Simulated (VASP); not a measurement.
## BeC3: single point with PBE

BeC3:

```
Be C
1.0
     3.01254    0.00000    0.00000
     0.00000    3.01254    0.00000
     0.00000    0.00000    3.01254
Be C
1 3
Direct
  0.00000 0.00000 0.00000
  0.00000 0.50000 0.50000
  0.50000 0.00000 0.50000
  0.50000 0.50000 0.00000
```

```
Program             : VASP 6.6.1
Task                : single point
Functional          : PBE
Potentials or basis : VASP PAW PBE potentials, release 64 (Be, C)
Cutoff              : 600 eV
k mesh              : 16 × 16 × 16
Occupations         : gaussian, width 0.1 eV
Spin                : no spin polarisation
```

```yaml
Pressure: 0.0 GPa
Band_gap_on_the_k_mesh: zero (bands 7 and 8 overlap by 3.19 eV)
```

Levels at points of the mesh, in eV from the Fermi level:
```csv
k point,band 5,band 6,band 7,band 8,band 9,band 10
"(0.00, 0.00, 0.00)",-5.63,-5.63,2.15,2.15,2.15,3.32
"(0.50, 0.00, 0.00)",-4.05,-2.38,-2.38,-1.04,0.57,1.17
"(0.50, 0.50, 0.00)",-0.81,-0.81,-0.69,-0.35,0.68,0.68
"(0.50, 0.50, 0.50)",-8.62,-8.62,-8.62,0.70,6.58,6.58
```

Run time: 41 s on 1 thread of Intel Xeon 8481C, with other jobs on the host, peak memory 0.19 GiB.
